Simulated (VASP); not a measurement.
Set up this calculation in VASP 6.6.1, as the native input.

* Task: electric field gradients
* Functional: PBE
* Potentials or basis: VASP PAW PBE potentials, release 64 (Ru_pv)
* Cutoff: 520 eV
* k mesh: 10 × 10 × 10
* Occupations: fermi-dirac, width 0.03 eV
* Spin: no spin polarisation
* Dipole correction: no
* Further INCAR settings: ALGO = Normal; EDIFF = 1e-08; NBANDS = 21

The structure of Ru lies in POSCAR:

```
Ru
1.0
    0.0000000000      2.7804695263      2.7804695263
    2.7804695263      0.0000000000      2.7804695263
    2.7804695263      2.7804695263      0.0000000000
Ru
2
Direct
    0.0000000000      0.0000000000      0.0000000000
    0.2500000000      0.2500000000      0.2500000000
```

This cell differs from its parent crystal: volume scaled by 1.06.

The input as run:

INCAR

```
ALGO = Normal ; EDIFF = 1E-8
ENCUT = 520 ; GGA = PE
ISIF = 2 ; ISMEAR = -1
LASPH = T ; LCHARG = F
LEFG = T ; LREAL = F
LWAVE = F ; NBANDS = 21
NELM = 60 ; PREC = Accurate
SIGMA = 0.03
```

KPOINTS

```
k-points
0
Gamma
  10 10 10
```

Potentials or basis: VASP PAW PBE potentials, release 64 (Ru_pv).

Launch:

```sh
$ cat potpaw_PBE.64/Ru_pv/POTCAR > POTCAR
$ mpirun -np 1 vasp_std > vasp.out
```

Results of the run:

```json
{
  "Pressure": "-8.1 GPa",
  "Band gap on the k mesh": "zero (band 14 reaches 6.75 eV, above the bottom of band 15 at 5.85 eV)"
}
```

Caveat: without QUAD_EFG the Cq values of the log hold for a quadrupole moment of 1 mb, not for the nuclei.

It took 66 s on 1 thread of Intel Xeon 8259CL, with other jobs on the host, peak memory 0.18 GiB.
